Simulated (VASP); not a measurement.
Here is a VASP 6.6.1 calculation.

The input POSCAR:

```
AlN
1.0
    3.1067000471      0.0000000000      0.0000000000
   -1.5533500236      2.6904811627      0.0000000000
    0.0000000000      0.0000000000      4.9784579302
Al N
2 2
Direct
    0.3333333333      0.6666666667     -0.0008029848
    0.6666666667      0.3333333333      0.4991970152
    0.3333333333      0.6666666667      0.3808029848
    0.6666666667      0.3333333333      0.8808029848
```

The input INCAR.step1:

```
SYSTEM = AlN
PREC = Accurate
ENCUT = 520
ISMEAR = 0
SIGMA = 0.02
LREAL = .FALSE.
LASPH = .TRUE.
NELM = 60
NBANDS = 16
GGA = PE
ALGO = Normal
EDIFF = 1E-4
LWAVE = .TRUE.
LCHARG = .FALSE.
```

INCAR.step2

```
SYSTEM = AlN
PREC = Accurate
ENCUT = 520
EDIFF = 1E-7
ISMEAR = 0
SIGMA = 0.02
LREAL = .FALSE.
LASPH = .TRUE.
NELM = 60
ALGO = Normal
ISIF = 2
LWAVE = .FALSE.
LCHARG = .FALSE.
METAGGA = R2SCAN
LMIXTAU = .TRUE.
NBANDS = 16
ISTART = 1
```

KPOINTS

```
regular mesh
0
G
  12 12 6
  0 0 0
```

Potentials or basis: VASP PAW PBE potentials, release 64 (Al, N).

Run with:

```bash
$ cat potpaw_PBE.64/Al/POTCAR potpaw_PBE.64/N/POTCAR > POTCAR
$ cp INCAR.step1 INCAR
$ mpirun -np 1 vasp_std > vasp.out
$ cp INCAR.step2 INCAR
$ mpirun -np 1 vasp_std > vasp.out
```

Task: Predict the pressure.

Result: -0.4 GPa.

Task: What does it give for the band gap on the k mesh?

Result: 4.92 eV.

Forces on the atoms (eV/Å):
```
Al   0.000  0.000 -0.003
Al   0.000  0.000 -0.003
N    0.000  0.000  0.003
N    0.000  0.000  0.003
```

Caveat: the PAW data sets were made with another functional, which shifts forces and pressure a little.

**The experiment to reproduce.**

“Structural and optical properties of self-assembled AlN nanowires grown on SiO2/Si substrates by molecular beam epitaxy”, 2024, arxiv:2402.00216 quotes, for a bulk crystal of AlN at 0 K: band gap 6.0343 eV (an exciton energy, a little under the gap).

Measured gap of AlN: 6.0343 eV (an exciton energy, a little under the gap; 0 K; quoted in “Structural and optical properties of self-assembled AlN nanowires grown on SiO2/Si substrates by molecular beam epitaxy”, 2024, arxiv:2402.00216). This calculation gives 4.92 eV (-1.11 eV). 2 values of this kind are on record (6.034 to 6.0343 eV); this one was drawn at random. The value is that of r2SCAN on a finite k mesh, which can miss the band edges, without temperature or zero-point motion.

Timing: the r2SCAN single point behind this (4 atoms in its input) took 70 s of wall time on one MPI rank of Intel Xeon 8481C. The host was shared, so the time is rough.
